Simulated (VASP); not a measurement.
Wanted: the native input for a VASP 6.6.1 run.

| Property | Result |
| --- | --- |
| Task | single point |
| Functional | PBEsol |
| Potentials or basis | VASP PAW PBE potentials, release 64 (Mn_pv) |
| Cutoff | 520 eV |
| k mesh | 8 × 8 × 8 |
| Occupations | fermi-dirac, width 0.1 eV |
| Spin | no spin polarisation |
| Dipole correction | no |
| Further INCAR settings | ALGO = Normal; EDIFF = 1e-06; NBANDS = 62 |

The structure of Mn lies in POSCAR:

```
Mn
1.0
    4.3667542775      0.0000000000      0.0000000000
    0.0000000000      4.3667542775      0.0000000000
    0.0000000000      0.0000000000      4.3667542775
Mn
8
Direct
    0.0000000000      0.0000000000      1.0000000000
    0.5000000000      0.5000000000      0.5000000000
    0.2500000000      0.0000000000      0.5000000000
    0.7500000000      0.0000000000      0.5000000000
    0.5000000000      0.2500000000      1.0000000000
    0.5000000000      0.7500000000      1.0000000000
    1.0000000000      0.5000000000      0.2500000000
    1.0000000000      0.5000000000      0.7500000000
```

One way to write it, as run:

INCAR

```
SYSTEM = Mn
PREC     = Accurate       ! precision mode
ENCUT    = 520            ! plane-wave cutoff, eV
EDIFF    = 1E-6           ! SCF threshold, eV
ISMEAR   = -1             ! smearing method
SIGMA    = 0.1            ! smearing width, eV
LREAL    = .FALSE.        ! projectors in reciprocal space
LASPH    = .TRUE.         ! aspherical terms in the spheres
NELM     = 80             ! most SCF steps
ALGO     = Normal         ! electronic algorithm
ISIF     = 2              ! what is computed and relaxed
LWAVE    = .FALSE.        ! write WAVECAR
LCHARG   = .FALSE.        ! write CHGCAR
GGA      = PS             ! functional
NBANDS   = 62             ! bands
```

KPOINTS

```
regular mesh
0
G
  8 8 8
  0 0 0
```

Potentials or basis: VASP PAW PBE potentials, release 64 (Mn_pv).

Run with:

```bash
$ cat potpaw_PBE.64/Mn_pv/POTCAR > POTCAR
$ mpirun -np 1 vasp_std > vasp.out
```

Results of the run:

```json
{"Pressure": "0.4 GPa", "Band gap on the k mesh": "zero (bands 52 and 53 overlap by 0.47 eV)"}
```

Caveat: the PAW data sets were made with another functional, which shifts forces and pressure a little; the run has no spin polarisation.

It took 3.9 min on 1 thread of Intel(R) Xeon(R) 6975P-C (Granite Rapids) (shared host), peak memory 0.24 GiB.
